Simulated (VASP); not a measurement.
# FeCo (Pm-3m) in VASP: a series of runs

The runs below take FeCo through single point, with r2SCAN.

Everything below comes from runs of VASP 6.6.1. Logs are shortened: lines on timing, memory, paths and dates and some standing lists are left out, and cuts for length are marked.

### 1 The cell of the first run

The structure is cubic, space group Pm-3m (No. 221). The conventional cell has a = 2.801 Å, b = 2.801 Å, c = 2.801 Å, α = 90.00°, β = 90.00°, γ = 90.00°. Fe (site symmetry m-3m) has 8 Co at 2.43 Å and 6 Fe at 2.80 Å within 3.2 Å. Co (site symmetry m-3m) has 8 Fe at 2.43 Å and 6 Co at 2.80 Å within 3.2 Å.

### 2 Single point, r2SCAN, collinear spin, ferromagnetic start (10.98 Å³/atom)

POSCAR reads:

```
FeCo
1.0
    2.8007074890      0.0000000000      0.0000000000
    0.0000000000      2.8007074890      0.0000000000
    0.0000000000      0.0000000000      2.8007074890
Fe Co
1 1
Direct
    0.5000000000      0.5000000000      0.5000000000
    0.0000000000      0.0000000000      0.0000000000
```

INCAR.step1 reads:

```
SYSTEM = FeCo
ALGO     = Normal         ! electronic algorithm
EDIFF    = 1E-5           ! SCF threshold, eV
ENCUT    = 660            ! plane-wave cutoff, eV
GGA      = PE             ! functional
GGA_COMPAT= .False.      
ISMEAR   = 0              ! smearing method
ISPIN    = 2              ! spin polarisation
LASPH    = .True.         ! aspherical terms in the spheres
LCHARG   = .False.        ! write CHGCAR
LMAXMIX  = 4              ! l up to which the mixer works
LREAL    = .False.        ! projectors in reciprocal space
LWAVE    = .True.         ! write WAVECAR
MAGMOM   = 3.39 2.16      ! initial moments
NBANDS   = 20             ! bands
NELM     = 200            ! most SCF steps
PREC     = Accurate       ! precision mode
SIGMA    = 0.05           ! smearing width, eV
```

INCAR.step2 reads:

```
SYSTEM = FeCo
ALGO     = Normal         ! electronic algorithm
EDIFF    = 1E-6           ! SCF threshold, eV
ENCUT    = 660            ! plane-wave cutoff, eV
GGA_COMPAT= .False.      
ISIF     = 2              ! what is computed and relaxed
ISMEAR   = 0              ! smearing method
ISPIN    = 2              ! spin polarisation
ISTART   = 1            
LASPH    = .True.         ! aspherical terms in the spheres
LCHARG   = .False.        ! write CHGCAR
LMAXMIX  = 4              ! l up to which the mixer works
LMIXTAU  = .True.       
LORBIT   = 11             ! projections on sites
LREAL    = .False.        ! projectors in reciprocal space
LWAVE    = .False.        ! write WAVECAR
MAGMOM   = 3.39 2.16      ! initial moments
METAGGA  = R2SCAN         ! meta-GGA
NBANDS   = 20             ! bands
NELM     = 200            ! most SCF steps
PREC     = Accurate       ! precision mode
SIGMA    = 0.05           ! smearing width, eV
```

KPOINTS reads:

```
k-points
0
Gamma
  16 16 16
  0 0 0
```

Potentials or basis: VASP PAW PBE potentials, release 64 (Fe, Co).

Command:

```console
$ cat potpaw_PBE.64/Fe/POTCAR potpaw_PBE.64/Co/POTCAR > POTCAR
$ cp INCAR.step1 INCAR
$ mpirun -np 1 vasp_std > vasp.out
$ cp INCAR.step2 INCAR
$ mpirun -np 1 vasp_std > vasp.out
```

OUTCAR:

```text
SYSTEM = FeCo
   EDIFF = 1E-6
   ENCUT = 660
   ISIF = 2
   ISMEAR = 0
   ISPIN = 2
   ISTART = 1
   LASPH = .True.
   LORBIT = 11
   LREAL = .False.
   METAGGA = R2SCAN
   NELM = 200
   PREC = Accurate

 ion  position               nearest neighbor table
   1  0.500  0.500  0.500-   2 2.43   2 2.43   2 2.43   2 2.43   2 2.43   2 2.43   2 2.43   2 2.43

   2  0.000  0.000  0.000-   1 2.43   1 2.43   1 2.43   1 2.43   1 2.43   1 2.43   1 2.43   1 2.43

  LATTYP: Found a simple cubic cell.
 ALAT       =     2.8007074890

  Lattice vectors:

 A1 = (   2.8007074890,   0.0000000000,   0.0000000000)
 A2 = (   0.0000000000,   2.8007074890,   0.0000000000)
 A3 = (   0.0000000000,   0.0000000000,   2.8007074890)

Analysis of symmetry for initial positions (statically):
=====================================================================
 Subroutine PRICEL returns:
 Original cell was already a primitive cell.

 Routine SETGRP: Setting up the symmetry group for a
 simple cubic supercell.

 Subroutine GETGRP returns: Found 48 space group operations
 (whereof 48 operations were pure point group operations)
 out of a pool of 48 trial point group operations.

The static configuration has the point symmetry O_h .

Analysis of symmetry for dynamics (positions and initial velocities):
=====================================================================
 Subroutine PRICEL returns:
 Original cell was already a primitive cell.

 Routine SETGRP: Setting up the symmetry group for a
 simple cubic supercell.

 Subroutine GETGRP returns: Found 48 space group operations
 (whereof 48 operations were pure point group operations)
 out of a pool of 48 trial point group operations.

The dynamic configuration has the point symmetry O_h .

Analysis of structural, dynamic, and magnetic symmetry:
=====================================================================
 Subroutine PRICEL returns:
 Original cell was already a primitive cell.

 Routine SETGRP: Setting up the symmetry group for a
 simple cubic supercell.

 Subroutine GETGRP returns: Found 48 space group operations
 (whereof 48 operations were pure point group operations)
 out of a pool of 48 trial point group operations.

The overall configuration has the point symmetry O_h .

 Subroutine INISYM returns: Found 48 space group operations
 (whereof 48 operations are pure point group operations),
 and found     1 'primitive' translations

----------------------------------------------------------------------------------------

                                     Primitive cell

  volume of cell :      21.9686

  direct lattice vectors                    reciprocal lattice vectors
     2.800707489  0.000000000  0.000000000     0.357052639  0.000000000  0.000000000
     0.000000000  2.800707489  0.000000000     0.000000000  0.357052639  0.000000000
     0.000000000  0.000000000  2.800707489     0.000000000  0.000000000  0.357052639

  length of vectors
     2.800707489  2.800707489  2.800707489     0.357052639  0.357052639  0.357052639

  position of ions in fractional coordinates (direct lattice)
     0.500000000  0.500000000  0.500000000
     0.000000000  0.000000000  0.000000000

  ion indices of the primitive-cell ions
   primitive index   ion index
                 1           1
                 2           2

----------------------------------------------------------------------------------------

 KPOINTS: k-points

Automatic generation of k-mesh.
 Grid dimensions read from file:
 generate k-points for:   16   16   16

 Generating k-lattice:

  Cartesian coordinates                     Fractional coordinates (reciprocal lattice)
     0.022315790  0.000000000  0.000000000     0.062500000  0.000000000  0.000000000
     0.000000000  0.022315790  0.000000000     0.000000000  0.062500000  0.000000000
     0.000000000  0.000000000  0.022315790     0.000000000  0.000000000  0.062500000

  Length of vectors
     0.022315790  0.022315790  0.022315790

  Shift w.r.t. Gamma in fractional coordinates (k-lattice)
     0.000000000  0.000000000  0.000000000

 Subroutine IBZKPT returns following result:
 ===========================================

 Found    165 irreducible k-points:

 Following reciprocal coordinates:
            Coordinates               Weight
  0.000000  0.000000  0.000000      1.000000
  0.062500  0.000000  0.000000      6.000000
  0.125000  0.000000  0.000000      6.000000
  0.187500  0.000000  0.000000      6.000000
  0.250000  0.000000  0.000000      6.000000
  0.312500  0.000000  0.000000      6.000000
[... 16 lines left out ...]
  0.437500  0.125000  0.000000     24.000000
  0.500000  0.125000  0.000000     12.000000
 [... further k-points ...]
   k-points           NKPTS =    165   k-points in BZ     NKDIM =    165   number of bands    NBANDS=     20
   number of dos      NEDOS =    301   number of ions     NIONS =      2
   total plane-waves  NPLWV =  13824
   dimension x,y,z NGX =    24 NGY =   24 NGZ =   24
   dimension x,y,z NGXF=    48 NGYF=   48 NGZF=   48
   ions per type =               1   1
   NGX,Y,Z   is equivalent  to a cutoff of  14.25, 14.25, 14.25 a.u.
   NGXF,Y,Z  is equivalent  to a cutoff of  28.49, 28.49, 28.49 a.u.
 SYSTEM =  FeCo
   PREC   = accura    normal or accurate (medium, high low for compatibility)
   ISTART =      1    job   : 0-new  1-cont  2-samecut
   ICHARG =      0    charge: 1-file 2-atom 10-const
   ISPIN  =      2    spin polarized calculation?
   LNONCOLLINEAR =      F non collinear calculations
   LSORBIT =      F    spin-orbit coupling
   LASPH  =      T    aspherical Exc in radial PAW
   ENCUT  =  660.0 eV  48.51 Ry    6.96 a.u.   5.87  5.87  5.87*2*pi/ulx,y,z
   NELM   =    200;   NELMIN=  2; NELMDL=  0     # of ELM steps
   EDIFF  = 0.1E-05   stopping-criterion for ELM
   LREAL  =      F    real-space projection
   EDIFFG = 0.1E-04   stopping-criterion for IOM
   NSW    =      0    number of steps for IOM
   IBRION =     -1    ionic relax: 0-MD 1-quasi-New 2-CG
   NFREE  =      0    steps in history (QN), initial steepest desc. (CG)
   ISIF   =      2    stress and relaxation
   ISYM   =      2    0-nonsym 1-usesym 2-fastsym
   POTIM  = 0.5000    time-step for ionic-motion
   TEBEG  =    0.0;   TEEND  =   0.0 temperature during run
   PSTRESS=    0.0 pullay stress
   NELECT =      17.0000    total number of electrons
   NUPDOWN=      -1.0000    fix difference up-down
   EMIN   =  10.00;   EMAX   =-10.00  energy-range for DOS
   EFERMI =   0.00;   METHOD = LEGACY
   ISMEAR =     0;   SIGMA  =   0.05  broadening in eV -4-tet -1-fermi 0-gaus
   EFERMI_NEDOS =   21; number of points for ismear=-14 and -15
   IALGO  =     38    algorithm
   IMIX   =      4    mixing-type and parameters
     AMIX     =   0.40;   BMIX     =  1.00
     AMIX_MAG =   1.60;   BMIX_MAG =  1.00
  volume/ion in A,a.u.               =      10.98        74.13
  Fermi-wavevector in a.u.,A,eV,Ry     =   1.502992  2.840243 30.735363  2.258985
  Thomas-Fermi vector in A             =   2.614161
   LORBIT       =     11    0 simple, 1 ext, 2 COOP (PROOUT), +10 PAW based schemes
   METAGGA = R2SCAN    functional components
   LHFCALC =     F    Hartree Fock is set to
   AEXX    =    0.0000 exact exchange contribution
   IVDW    =     0    specifies the selected vdW correction
   LEPSILON=     F    determine dielectric tensor
   LRPA    =     F    only Hartree local field effects (RPA)
 spin polarized calculation
 Gauss-broadening in eV      SIGMA  =   0.05
  energy-cutoff  :      660.00
  volume of cell :       21.97
 maximum number of plane-waves:       876
 NGX is ok and might be reduce to    24

 number of electron      17.0000005 magnetization       4.7628187

 Free energy of the ion-electron system (eV)
  ---------------------------------------------------
  ext. energy  EPLUGINS =         0.00000000
  ---------------------------------------------------
  free energy    TOTEN  =       -28.00048902 eV

  energy without entropy =      -27.99946876  energy(sigma->0) =      -27.99997889

 E-fermi :   8.8176     XC(G=0): -14.5270

 val. band max:        8.8093240786   @ k =   0.4375   0.3125   0.1875
 cond. band min:       8.8188451261   @ k =   0.5000   0.1875   0.0625
 fundamental gap:      0.0095210475
 Fermi energy:         8.8175615804

 spin component 1

 k-point     1 :       0.0000    0.0000    0.0000
  band No.  band energies     occupation
      1      -0.9920      1.00000
      2       2.2826      1.00000
      3       2.2826      1.00000
      4       4.7463      1.00000
      5       4.7463      1.00000
      6       4.7463      1.00000
[... 12 lines left out ...]
     19      34.5186      0.00000
     20      34.5186      0.00000
[... 507 lines left out ...]
 k-point    24 :       0.5000    0.1250    0.0000
  band No.  band energies     occupation
      1       2.7994      1.00000
      2       2.8515      1.00000
      3       3.9577      1.00000
      4       4.1506      1.00000
      5       4.6660      1.00000
      6       4.8772      1.00000
[... 12 lines left out ...]
     19      31.4336      0.00000
     20      31.7585      0.00000

 [... further k-points ...]

 spin component 2

 k-point     1 :       0.0000    0.0000    0.0000
  band No.  band energies     occupation
      1      -1.4702      1.00000
      2       5.0059      1.00000
      3       5.0061      1.00000
      4       7.4384      1.00000
      5       7.4385      1.00000
      6       7.4385      1.00000
[... 12 lines left out ...]
     19      34.4157      0.00000
     20      34.4157      0.00000
[... 507 lines left out ...]
 k-point    24 :       0.5000    0.1250    0.0000
  band No.  band energies     occupation
      1       3.3133      1.00000
      2       3.4502      1.00000
      3       6.8985      1.00000
      4       7.1155      1.00000
      5       7.1270      1.00000
      6       7.5057      1.00000
[... 12 lines left out ...]
     19      32.2684      0.00000
     20      32.7942      0.00000

 [... further k-points ...]

------------------------ aborting loop because EDIFF is reached ----------------------------------------

  FORCE on cell =-STRESS in cart. coord.  units (eV):
  Direction    XX          YY          ZZ          XY          YZ          ZX
  --------------------------------------------------------------------------------------
  -------------------------------------------------------------------------------------
  Total        1.1404106      1.1404106      1.1404106      0.0000000      0.0000000     -0.0000000
  in kB       83.1703605     83.1703605     83.1703605      0.0000000      0.0000000     -0.0000000
  external PRESSURE =      83.1703605 kB  Pullay stress =       0.0000000 kB

 VOLUME and BASIS-vectors are now :
 -----------------------------------------------------------------------------
  energy-cutoff  :      660.00
  volume of cell :       21.97
      direct lattice vectors                 reciprocal lattice vectors
     2.800707489  0.000000000  0.000000000     0.357052639  0.000000000  0.000000000
     0.000000000  2.800707489  0.000000000     0.000000000  0.357052639  0.000000000
     0.000000000  0.000000000  2.800707489     0.000000000  0.000000000  0.357052639

 POSITION                                       TOTAL-FORCE (eV/Angst)
 -----------------------------------------------------------------------------------
      1.40035      1.40035      1.40035         0.000000      0.000000      0.000000
      0.00000      0.00000      0.00000         0.000000      0.000000      0.000000
 -----------------------------------------------------------------------------------
    total drift:                                0.000000      0.000000     -0.000000

  FREE ENERGIE OF THE ION-ELECTRON SYSTEM (eV)
  ---------------------------------------------------
  free  energy   TOTEN  =       -28.0004890208 eV

  energy  without entropy=      -27.9994687609  energy(sigma->0) =      -27.99997889

 total charge

# of ion       s       p       d       tot
------------------------------------------
    1        0.503   0.613   6.121   7.237
    2        0.524   0.597   7.242   8.363
--------------------------------------------------
tot          1.028   1.210  13.364  15.601

 magnetization (x)

# of ion       s       p       d       tot
------------------------------------------
    1        0.013  -0.072   3.051   2.992
    2       -0.008  -0.086   1.953   1.859
--------------------------------------------------
tot          0.005  -0.158   5.004   4.851
```

Wall time 14 min (1 thread of Oxide Virtual Turin-like, shared host); peak memory 0.25 GiB.

Results:

```yaml
Free_energy: -28.0005 eV
Pressure: 8.3 GPa
Net_moment: 4.76 μB per cell
Site_moments: Fe +2.99; Co +1.86 μB
Valence_electrons_inside_the_program's_atomic_spheres: Fe 7.24; Co 8.36
```

Caveat: the cell stands under pressure; the PAW data sets were made with another functional, which shifts forces and pressure a little.

### 3 Single point, r2SCAN, collinear spin, ferromagnetic start (11.21 Å³/atom)

This run uses another cell than the first one, of 11.21 Å³/atom.

POSCAR reads:

```
FeCo
1.0
    2.8200233234      0.0000000000      0.0000000000
    0.0000000000      2.8200233234      0.0000000000
    0.0000000000      0.0000000000      2.8200233234
Fe Co
1 1
Direct
    0.5000000000      0.5000000000      0.5000000000
    0.0000000000      0.0000000000      0.0000000000
```

INCAR.step1 reads:

```
  ALGO = Normal
  EDIFF = 1E-5
  ENCUT = 660
  GGA = PE
  GGA_COMPAT = False
  ISMEAR = 0
  ISPIN = 2
  LASPH = True
  LCHARG = False
  LMAXMIX = 4
  LREAL = False
  LWAVE = True
  MAGMOM = 3.41 2.16
  NBANDS = 20
  NELM = 200
  PREC = Accurate
  SIGMA = 0.05
```

INCAR.step2 reads:

```
  ALGO = Normal
  EDIFF = 1E-6
  ENCUT = 660
  GGA_COMPAT = False
  ISIF = 2
  ISMEAR = 0
  ISPIN = 2
  ISTART = 1
  LASPH = True
  LCHARG = False
  LMAXMIX = 4
  LMIXTAU = True
  LORBIT = 11
  LREAL = False
  LWAVE = False
  MAGMOM = 3.41 2.16
  METAGGA = R2SCAN
  NBANDS = 20
  NELM = 200
  PREC = Accurate
  SIGMA = 0.05
```

KPOINTS reads:

```
k-points
0
Gamma
  16 16 16
```

Potentials or basis: VASP PAW PBE potentials, release 64 (Fe, Co).

Command:

```console
$ cat potpaw_PBE.64/Fe/POTCAR potpaw_PBE.64/Co/POTCAR > POTCAR
$ cp INCAR.step1 INCAR
$ mpirun -np 1 vasp_std > vasp.out
$ cp INCAR.step2 INCAR
$ mpirun -np 1 vasp_std > vasp.out
```

Run time: 11 min. Hardware: 1 thread of Oxide Virtual Turin-like, shared host; peak memory 0.26 GiB.

Results (log left out):

```yaml
Free_energy: -28.0179 eV
Pressure: 3.7 GPa
Net_moment: 4.79 μB per cell
Site_moments: Fe +3.02; Co +1.87 μB
Valence_electrons_inside_the_program's_atomic_spheres: Fe 7.19; Co 8.32
```

Levels at points of the mesh, in eV from the Fermi level:
Spin up:
```
           k point  band 8  band 9  band 10  band 11  band 12  band 13  band 14  band 15
(0.00, 0.00, 0.00)   -2.99   -1.71    -1.71    -1.71     9.39     9.39     9.39    14.88
(0.50, 0.00, 0.00)   -3.27   -3.16    -2.63    -1.52    -1.41    16.49    16.49    16.72
(0.50, 0.50, 0.00)   -2.80   -1.47    -1.47    -0.36    -0.36     5.98     6.24    18.43
(0.50, 0.50, 0.50)   -2.84   -2.77    -2.77     7.69     7.69     7.69     7.69     7.69
```
Spin down:
```tsv
k point	band 4	band 5	band 6	band 7	band 8	band 9
(0.00, 0.00, 0.00)	-1.33	-1.33	-1.33	1.40	1.40	1.71
(0.50, 0.00, 0.00)	-1.42	-1.35	-1.04	-0.57	-0.22	-0.22
(0.50, 0.50, 0.00)	-2.59	-0.78	-0.78	1.08	1.11	1.35
(0.50, 0.50, 0.50)	-2.58	-2.58	-2.58	1.39	1.39	2.05
```

Caveat: the cell stands under pressure; the PAW data sets were made with another functional, which shifts forces and pressure a little.
